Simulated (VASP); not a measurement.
ZnSe: single point with PBE+D3(BJ)

ZnSe, a slab with vacuum:

```
CELL_PARAMETERS angstrom
4.14620 0.00000 0.00000
-2.07310 3.59071 0.00000
0.00000 0.00000 28.00000
ATOMIC_POSITIONS crystal
Zn 0.33333 0.66667 0.50031
Se 0.66667 0.33333 0.49969
```

This cell differs from its parent crystal: biaxial strain +0.020, then relaxed in part.

```
Program             : VASP 6.6.1
Task                : single point
Functional          : PBE
Dispersion          : D3(BJ)
Potentials or basis : VASP PAW PBE potentials, release 64 (Zn, Se)
Cutoff              : 400 eV
k mesh              : 9 × 9 × 1
Occupations         : gaussian, width 0.02 eV
Spin                : no spin polarisation
```

```json
{
 "Band gap on the k mesh": "1.50 eV (least direct gap 1.64 eV)",
 "Dispersion energy per atom": "-0.130 eV"
}
```

Levels at points of the mesh, in eV from the valence-band top:
| k point | band 5 | band 6 | band 7 | band 8 | band 9 | band 10 | band 11 | band 12 | band 13 | band 14 |
| --- | --- | --- | --- | --- | --- | --- | --- | --- | --- | --- |
| (0.00, 0.00, 0.00) | -5.92 | -5.84 | -1.31 | -0.14 | -0.14 | 1.50 | 5.29 | 5.55 | 5.99 | 6.28 |

It took 2.4 min on 1 thread of Intel Xeon 8259CL (shared host), peak memory 0.4 GiB.

Caveat: the cell differs from its parent crystal (biaxial strain +0.020, then relaxed in part).
